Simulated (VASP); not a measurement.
**As: single point with r2SCAN**

As:

```
As
1.0
     2.69895    0.00000    0.00000
     0.00000    2.69895    0.00000
     0.00000    0.00000    2.69895
As
1
Direct
  0.50000 0.50000 0.50000
```

This isn't the form of As at room conditions, which is rhombohedral.

```yaml
Program: VASP 6.6.1
Task: single point
Functional: r2SCAN
Potentials_or_basis: VASP PAW PBE potentials, release 64 (As)
Cutoff: 550 eV
k_mesh: 9 × 9 × 9
Occupations: methfessel-paxton, width 0.05 eV
Spin: no spin polarisation
Dipole_correction: no
Further_INCAR_settings: ALGO = Normal; EDIFF = 1e-06; NBANDS = 8
```

| Item | Value |
| --- | --- |
| Pressure | -0.1 GPa |
| Band gap on the k mesh | zero (an odd number of electrons rules out a gap without spin polarisation) |

Levels at points of the mesh, in eV from the Fermi level:
```
           k point  band 1  band 2  band 3  band 4  band 5  band 6
(0.00, 0.00, 0.00)  -16.08    4.03    4.03    4.03    8.57    8.57
```

It took 17 s on 1 thread of Intel(R) Xeon(R) Processor (Emerald Rapids) (shared host), peak memory 0.14 GiB.

Caveat: the PAW data sets were made with another functional, which shifts forces and pressure a little; an odd number of electrons without spin polarisation forces a metal; a magnetic or distorted state may lie lower.
